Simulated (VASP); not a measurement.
A run of VASP 6.6.1 is set up as follows.

File POSCAR:

```
Al
1.0
    1.5244540634      0.8801439639      1.9685719546
   -1.5244540634      0.8801439639      1.9685719546
    0.0000000000     -1.7602879277      1.9685719546
Al
1
Direct
    0.0000000000      0.0000000000      0.0000000000
```

File INCAR.step1:

```
SYSTEM = Al
PREC     = Accurate       ! precision mode
ENCUT    = 550            ! plane-wave cutoff, eV
ISMEAR   = 0              ! smearing method
SIGMA    = 0.1            ! smearing width, eV
LREAL    = .False.        ! projectors in reciprocal space
LASPH    = .True.         ! aspherical terms in the spheres
NELM     = 120            ! most SCF steps
NBANDS   = 8              ! bands
GGA      = PE             ! functional
ALGO     = Normal         ! electronic algorithm
EDIFF    = 1E-5           ! SCF threshold, eV
LWAVE    = .True.         ! write WAVECAR
LCHARG   = .False.        ! write CHGCAR
GGA_COMPAT= .False.
```

File INCAR.step2:

```
SYSTEM = Al
PREC     = Accurate       ! precision mode
ENCUT    = 550            ! plane-wave cutoff, eV
EDIFF    = 1E-6           ! SCF threshold, eV
ISMEAR   = 0              ! smearing method
SIGMA    = 0.1            ! smearing width, eV
LREAL    = .False.        ! projectors in reciprocal space
LASPH    = .True.         ! aspherical terms in the spheres
NELM     = 120            ! most SCF steps
ALGO     = Normal         ! electronic algorithm
ISIF     = 2              ! what is computed and relaxed
LWAVE    = .False.        ! write WAVECAR
LCHARG   = .True.         ! write CHGCAR
METAGGA  = R2SCAN         ! meta-GGA
LMIXTAU  = .True.       
LELF     = .True.         ! ELF
LVHAR    = .True.       
NBANDS   = 8              ! bands
ISTART   = 1            
GGA_COMPAT= .False.
```

The input KPOINTS:

```
Automatic mesh
0
Gamma
  9 9 9
  0 0 0
```

Potentials or basis: VASP PAW PBE potentials, release 64 (Al).

The run is started by

```bash
$ cat potpaw_PBE.64/Al/POTCAR > POTCAR
$ cp INCAR.step1 INCAR
$ mpirun -np 1 vasp_std > vasp.out
$ cp INCAR.step2 INCAR
$ mpirun -np 1 vasp_std > vasp.out
```

Task: Estimate the band gap on the k mesh.

Result: Zero (an odd number of electrons rules out a gap without spin polarisation).

Task: What does it give for the pressure?

Result: 6.5 GPa.

Stress tensor (GPa, compression positive):
```
 0.48  0.00  0.00
 0.00  0.48  0.00
 0.00  0.00 18.48
```

Caveat: the stress differs along the axes, from 0 to 18 GPa; the PAW data sets were made with another functional, which shifts forces and pressure a little.

Cost: the r2SCAN single point behind this needed 42 s on one MPI rank of Intel Xeon 8481C. The host was shared, so the time is rough.
